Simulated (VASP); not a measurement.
# Be3ZnO (R3m) in VASP: relaxation of cell and atoms with PBE

Aim: the relaxation of cell and atoms of Be3ZnO with PBE.

All numbers are computed with VASP 6.6.1; they aren't measurements. Logs are shortened: lines on timing, memory, paths and dates and some standing lists are left out, and cuts for length are marked.

## Step 1: The cell of the first run

It takes space group R3m (No. 160, trigonal). Conventional cell: a = 4.991 Å, b = 4.991 Å, c = 7.696 Å, α = 90.00°, β = 90.00°, γ = 120.00°. Be (site symmetry m) has 1 O at 1.55 Å within 2.1 Å. Within 3.2 Å of Zn (site symmetry 3m) lie 9 Be at 2.46 to 2.55 Å and 4 O at 2.91 to 2.98 Å. Within 2.1 Å of O (site symmetry 3m) lie 3 Be at 1.55 Å.

The cell was generated, and may not be a known phase.

## Step 2: Relaxation of cell and atoms, PBE

INCAR reads:

```
  ALGO = Normal
  EDIFF = 1E-7
  EDIFFG = -0.01
  ENCUT = 600
  GGA = PE
  GGA_COMPAT = F
  IBRION = 2
  ISIF = 3
  ISMEAR = 0
  LASPH = T
  LCHARG = F
  LREAL = F
  LWAVE = F
  NELM = 120
  NELMIN = 4
  NSW = 100
  PREC = Accurate
  SIGMA = 0.1
```

KPOINTS reads:

```
k-points
0
Gamma
  12 12 12
```

POSCAR reads:

```
Be3ZnO
1.0
    2.4953619038      1.4406978669      2.5652983482
   -2.4953619038      1.4406978669      2.5652983482
    0.0000000000     -2.8813957338      2.5652983482
Be Zn O
3 1 1
Direct
    0.3993343581      0.3993343581      0.9363936735
    0.9363936735      0.3993343581      0.3993343581
    0.3993343581      0.9363936735      0.3993343581
    0.9768507784      0.9768507784      0.9768507784
    0.5894868318      0.5894868318      0.5894868318
```

Potentials or basis: VASP PAW PBE potentials, release 64 (Be, Zn, O).

Started as:

```bash
$ cat potpaw_PBE.64/Be/POTCAR potpaw_PBE.64/Zn/POTCAR potpaw_PBE.64/O/POTCAR > POTCAR
$ mpirun -np 1 vasp_std > vasp.out
```

OUTCAR:

```text
EDIFF = 1E-7
   EDIFFG = -0.01
   ENCUT = 600
   GGA = PE
   IBRION = 2
   ISIF = 3
   ISMEAR = 0
   LASPH = T
   LREAL = F
   NELM = 120
   NELMIN = 4
   NSW = 100
   PREC = Accurate

 ion  position               nearest neighbor table
   1  0.399  0.399  0.936-   5 1.55   3 2.31   2 2.31   4 2.46   4 2.55   4 2.55
   2  0.936  0.399  0.399-   5 1.55   3 2.31   1 2.31   4 2.46   4 2.55   4 2.55
   3  0.399  0.936  0.399-   5 1.55   2 2.31   1 2.31   4 2.46   4 2.55   4 2.55
   4  0.977  0.977  0.977-   2 2.46   3 2.46   1 2.46   1 2.55   1 2.55   2 2.55   3 2.55   2 2.55
                             3 2.55
   5  0.589  0.589  0.589-   2 1.55   3 1.55   1 1.55

  LATTYP: Found a trigonal (rhomboedric) cell.
 ALAT       =     3.8578746727
 COS(alpha) =     0.1632401244

  Lattice vectors:

 A1 = (   2.4953619038,   1.4406978669,   2.5652983482)
 A2 = (  -2.4953619038,   1.4406978669,   2.5652983482)
 A3 = (   0.0000000000,  -2.8813957338,   2.5652983482)

Analysis of symmetry for initial positions (statically):
=====================================================================
 Subroutine PRICEL returns:
 Original cell was already a primitive cell.

 Routine SETGRP: Setting up the symmetry group for a
 trigonal (rhombohedral) supercell.

 Subroutine GETGRP returns: Found  6 space group operations
 (whereof  6 operations were pure point group operations)
 out of a pool of 12 trial point group operations.

The static configuration has the point symmetry C_3v.

Analysis of symmetry for dynamics (positions and initial velocities):
=====================================================================
 Subroutine PRICEL returns:
 Original cell was already a primitive cell.

 Routine SETGRP: Setting up the symmetry group for a
 trigonal (rhombohedral) supercell.

 Subroutine GETGRP returns: Found  6 space group operations
 (whereof  6 operations were pure point group operations)
 out of a pool of 12 trial point group operations.

The dynamic configuration has the point symmetry C_3v.

 Subroutine INISYM returns: Found  6 space group operations
 (whereof  6 operations are pure point group operations),
 and found     1 'primitive' translations

----------------------------------------------------------------------------------------

                                     Primitive cell

  volume of cell :      55.3344

  direct lattice vectors                    reciprocal lattice vectors
     2.495361904  1.440697867  2.565298348     0.200371737  0.115684677  0.129939402
    -2.495361904  1.440697867  2.565298348    -0.200371737  0.115684677  0.129939402
     0.000000000 -2.881395734  2.565298348     0.000000000 -0.231369353  0.129939402

  length of vectors
     3.857874673  3.857874673  3.857874673     0.265360181  0.265360181  0.265360181

  position of ions in fractional coordinates (direct lattice)
     0.399334358  0.399334358  0.936393673
     0.936393673  0.399334358  0.399334358
     0.399334358  0.936393673  0.399334358
     0.976850778  0.976850778  0.976850778
     0.589486832  0.589486832  0.589486832

  ion indices of the primitive-cell ions
   primitive index   ion index
                 1           1
                 2           2
                 3           3
                 4           4
                 5           5

----------------------------------------------------------------------------------------

 KPOINTS: k-points

Automatic generation of k-mesh.
 Grid dimensions read from file:
 generate k-points for:   12   12   12

 Generating k-lattice:

  Cartesian coordinates                     Fractional coordinates (reciprocal lattice)
     0.016697645  0.009640390  0.010828284     0.083333333 -0.000000000 -0.000000000
    -0.016697645  0.009640390  0.010828284    -0.000000000  0.083333333 -0.000000000
     0.000000000 -0.019280779  0.010828284    -0.000000000 -0.000000000  0.083333333

  Length of vectors
     0.022113348  0.022113348  0.022113348

  Shift w.r.t. Gamma in fractional coordinates (k-lattice)
     0.000000000  0.000000000  0.000000000

 Subroutine IBZKPT returns following result:
 ===========================================

 Found    189 irreducible k-points:

 Following reciprocal coordinates:
            Coordinates               Weight
  0.000000  0.000000  0.000000      1.000000
  0.083333 -0.000000 -0.000000      6.000000
  0.166667 -0.000000 -0.000000      6.000000
  0.250000  0.000000 -0.000000      6.000000
  0.333333  0.000000 -0.000000      6.000000
  0.416667  0.000000 -0.000000      6.000000
[... 16 lines left out ...]
  0.500000  0.166667 -0.000000     12.000000
 -0.416667  0.166667  0.000000     12.000000
 [... further k-points ...]
   k-points           NKPTS =    189   k-points in BZ     NKDIM =    189   number of bands    NBANDS=     16
   number of dos      NEDOS =    301   number of ions     NIONS =      5
   total plane-waves  NPLWV =  32768
   dimension x,y,z NGX =    32 NGY =   32 NGZ =   32
   dimension x,y,z NGXF=    64 NGYF=   64 NGZF=   64
   ions per type =               3   1   1
   NGX,Y,Z   is equivalent  to a cutoff of  13.79, 13.79, 13.79 a.u.
   NGXF,Y,Z  is equivalent  to a cutoff of  27.58, 27.58, 27.58 a.u.
 SYSTEM =  unknown system
   PREC   = accura    normal or accurate (medium, high low for compatibility)
   ISTART =      0    job   : 0-new  1-cont  2-samecut
   ICHARG =      2    charge: 1-file 2-atom 10-const
   ISPIN  =      1    spin polarized calculation?
   LNONCOLLINEAR =      F non collinear calculations
   LSORBIT =      F    spin-orbit coupling
   LASPH  =      T    aspherical Exc in radial PAW
   ENCUT  =  600.0 eV  44.10 Ry    6.64 a.u.   7.71  7.71  7.71*2*pi/ulx,y,z
   NELM   =    120;   NELMIN=  4; NELMDL= -5     # of ELM steps
   EDIFF  = 0.1E-06   stopping-criterion for ELM
   LREAL  =      F    real-space projection
   EDIFFG = -.1E-01   stopping-criterion for IOM
   NSW    =    100    number of steps for IOM
   IBRION =      2    ionic relax: 0-MD 1-quasi-New 2-CG
   NFREE  =      1    steps in history (QN), initial steepest desc. (CG)
   ISIF   =      3    stress and relaxation
   ISYM   =      2    0-nonsym 1-usesym 2-fastsym
   POTIM  = 0.5000    time-step for ionic-motion
   TEBEG  =    0.0;   TEEND  =   0.0 temperature during run
   PSTRESS=    0.0 pullay stress
   NELECT =      24.0000    total number of electrons
   NUPDOWN=      -1.0000    fix difference up-down
   EMIN   =  10.00;   EMAX   =-10.00  energy-range for DOS
   EFERMI =   0.00;   METHOD = LEGACY
   ISMEAR =     0;   SIGMA  =   0.10  broadening in eV -4-tet -1-fermi 0-gaus
   EFERMI_NEDOS =   21; number of points for ismear=-14 and -15
   IALGO  =     38    algorithm
   IMIX   =      4    mixing-type and parameters
     AMIX     =   0.40;   BMIX     =  1.00
     AMIX_MAG =   1.60;   BMIX_MAG =  1.00
  volume/ion in A,a.u.               =      11.07        74.68
  Fermi-wavevector in a.u.,A,eV,Ry     =   1.239215  2.341777 20.893844  1.535654
  Thomas-Fermi vector in A             =   2.373708
   LORBIT       =      0    0 simple, 1 ext, 2 COOP (PROOUT), +10 PAW based schemes
   GGA     = PE    functional components
   LHFCALC =     F    Hartree Fock is set to
   AEXX    =    0.0000 exact exchange contribution
   IVDW    =     0    specifies the selected vdW correction
   LEPSILON=     F    determine dielectric tensor
   LRPA    =     F    only Hartree local field effects (RPA)
 conjugate gradient relaxation of ions
 non-spin polarized calculation
 Gauss-broadening in eV      SIGMA  =   0.10
  energy-cutoff  :      600.00
  volume of cell :       55.33
 maximum number of plane-waves:      1861
   NGX = 15   NGY = 15   NGZ = 15

--------------------------------------- Ionic step        1  -------------------------------------------

 number of electron      23.9999989 magnetization

 Free energy of the ion-electron system (eV)
  ---------------------------------------------------
  ext. energy  EPLUGINS =         0.00000000
  ---------------------------------------------------
  free energy    TOTEN  =       -19.80655037 eV

  energy without entropy =      -19.80006689  energy(sigma->0) =      -19.80330863

------------------------ aborting loop because EDIFF is reached ----------------------------------------

  FORCE on cell =-STRESS in cart. coord.  units (eV):
  Direction    XX          YY          ZZ          XY          YZ          ZX
  --------------------------------------------------------------------------------------
  -------------------------------------------------------------------------------------
  Total        0.1281671      0.1281671      0.0570218      0.0000000     -0.0000000      0.0000000
  in kB        3.7110050      3.7110050      1.6510345      0.0000000     -0.0000000      0.0000000
  external PRESSURE =       3.0243482 kB  Pullay stress =       0.0000000 kB

 VOLUME and BASIS-vectors are now :
 -----------------------------------------------------------------------------
  energy-cutoff  :      600.00
  volume of cell :       55.33
      direct lattice vectors                 reciprocal lattice vectors
     2.495361904  1.440697867  2.565298348     0.200371737  0.115684677  0.129939402
    -2.495361904  1.440697867  2.565298348    -0.200371737  0.115684677  0.129939402
     0.000000000 -2.881395734  2.565298348     0.000000000 -0.231369353  0.129939402
[... 157 lines left out ...]
 POSITION                                       TOTAL-FORCE (eV/Angst)
 -----------------------------------------------------------------------------------
      0.00000     -1.55016      4.45449         0.000000      0.000668      0.005373
      1.34248      0.77508      4.45449        -0.000578     -0.000334      0.005373
     -1.34248      0.77508      4.45449         0.000578     -0.000334      0.005373
      0.00000      0.00000      7.52105         0.000000      0.000000     -0.016642
      0.00000      0.00000      4.53995         0.000000      0.000000      0.000524
 -----------------------------------------------------------------------------------
    total drift:                               -0.000000     -0.000000      0.000700

  FREE ENERGIE OF THE ION-ELECTRON SYSTEM (eV)
  ---------------------------------------------------
  free  energy   TOTEN  =       -19.8067916080 eV

  energy  without entropy=      -19.8003143011  energy(sigma->0) =      -19.80355295

--------------------------------------- Ionic step        6  -------------------------------------------

 number of electron      23.9999990 magnetization

 Free energy of the ion-electron system (eV)
  ---------------------------------------------------
  ext. energy  EPLUGINS =         0.00000000
  ---------------------------------------------------
  free energy    TOTEN  =       -19.80682913 eV

  energy without entropy =      -19.80034886  energy(sigma->0) =      -19.80358899

 E-fermi :   3.9311     XC(G=0): -10.1989

 val. band max:        3.9310431772   @ k =   0.3333   0.3333   0.2500
 cond. band min:       3.9377739455   @ k =   0.4167   0.3333   0.2500
 fundamental gap:      0.0067307683
 Fermi energy:         3.9310906469

 k-point     1 :       0.0000    0.0000    0.0000
  band No.  band energies     occupation
      1     -16.4801      2.00000
      2      -3.8742      2.00000
      3      -3.4849      2.00000
      4      -3.4849      2.00000
      5      -3.3346      2.00000
      6      -3.3346      2.00000
[... 8 lines left out ...]
     15       7.8327      0.00000
     16       8.2171      0.00000
[... 419 lines left out ...]
 k-point    24 :      -0.4167    0.1667    0.0000
  band No.  band energies     occupation
      1     -16.4097      2.00000
      2      -4.4177      2.00000
      3      -3.4872      2.00000
      4      -3.4430      2.00000
      5      -3.3719      2.00000
      6      -3.2567      2.00000
[... 8 lines left out ...]
     15       8.5000      0.00000
     16       9.3949      0.00000

 [... further k-points ...]

------------------------ aborting loop because EDIFF is reached ----------------------------------------

  FORCE on cell =-STRESS in cart. coord.  units (eV):
  Direction    XX          YY          ZZ          XY          YZ          ZX
  --------------------------------------------------------------------------------------
  -------------------------------------------------------------------------------------
  Total       -0.0081380     -0.0081380     -0.0120274      0.0000000     -0.0000000      0.0000000
  in kB       -0.2349816     -0.2349816     -0.3472849      0.0000000     -0.0000000      0.0000000
  external PRESSURE =      -0.2724160 kB  Pullay stress =       0.0000000 kB

 VOLUME and BASIS-vectors are now :
 -----------------------------------------------------------------------------
  energy-cutoff  :      600.00
  volume of cell :       55.49
      direct lattice vectors                 reciprocal lattice vectors
     2.497041667  1.441667679  2.568944953     0.200236947  0.115606855  0.129754954
    -2.497041667  1.441667679  2.568944953    -0.200236947  0.115606855  0.129754954
     0.000000000 -2.883335357  2.568944953     0.000000000 -0.231213711  0.129754954

 POSITION                                       TOTAL-FORCE (eV/Angst)
 -----------------------------------------------------------------------------------
      0.00000     -1.55014      4.45865         0.000000     -0.002817      0.000871
      1.34246      0.77507      4.45865         0.002440      0.001408      0.000871
     -1.34246      0.77507      4.45865        -0.002440      0.001408      0.000871
      0.00000      0.00000      7.52396         0.000000     -0.000000     -0.002822
      0.00000      0.00000      4.54344         0.000000     -0.000000      0.000208
 -----------------------------------------------------------------------------------
    total drift:                                0.000000     -0.000000      0.000849

  FREE ENERGIE OF THE ION-ELECTRON SYSTEM (eV)
  ---------------------------------------------------
  free  energy   TOTEN  =       -19.8068291266 eV

  energy  without entropy=      -19.8003488625  energy(sigma->0) =      -19.80358899

 reached required accuracy - stopping structural energy minimisation
```

Run time: 9 min. Hardware: 1 thread of Oxide Virtual Turin-like, shared host; peak memory 0.32 GiB.

What came out:

```
Free energy                           : -19.8068 eV
Relaxed volume                        : 11.10 Å³/atom
Relaxed cell                          : a = 3.862 Å, b = 3.862 Å, c = 3.862 Å, α = 80.57°, β = 80.57°, γ = 80.57°
Space group after relaxing (to 0.1 Å) : R3m (No. 160)
Energy gained by relaxing             : 0.1 meV/atom
Ionic steps                           : 6
Pressure after relaxing               : 0.0 GPa
Band gap on the k mesh                : zero (bands 12 and 13 overlap by 2.86 eV)
```

Forces on the atoms (eV/Å):
```
Be   0.000 -0.003  0.001
Be   0.002  0.001  0.001
Be  -0.002  0.001  0.001
Zn   0.000  0.000 -0.003
O    0.000  0.000  0.000
```

Step by step:
```tsv
step	energy change (eV)	largest force (eV/Å)	pressure (GPa)	volume (Å³)
1	0.0000	0.0421	0.30	55.33
2	-0.0002	0.0237	-0.14	55.50
3	-0.0002	0.0224	0.01	55.45
4	-0.0002	0.0222	0.00	55.45
5	-0.0002	0.0166	-0.02	55.46
6	-0.0003	0.0029	-0.03	55.49
```

Final structure:
```
CELL_PARAMETERS angstrom
2.49704 1.44167 2.56894
-2.49704 1.44167 2.56894
0.00000 -2.88334 2.56894
ATOMIC_POSITIONS crystal
Be 0.39932 0.39932 0.93694
Be 0.93694 0.39932 0.39932
Be 0.39932 0.93694 0.39932
Zn 0.97627 0.97627 0.97627
O 0.58953 0.58953 0.58953
```
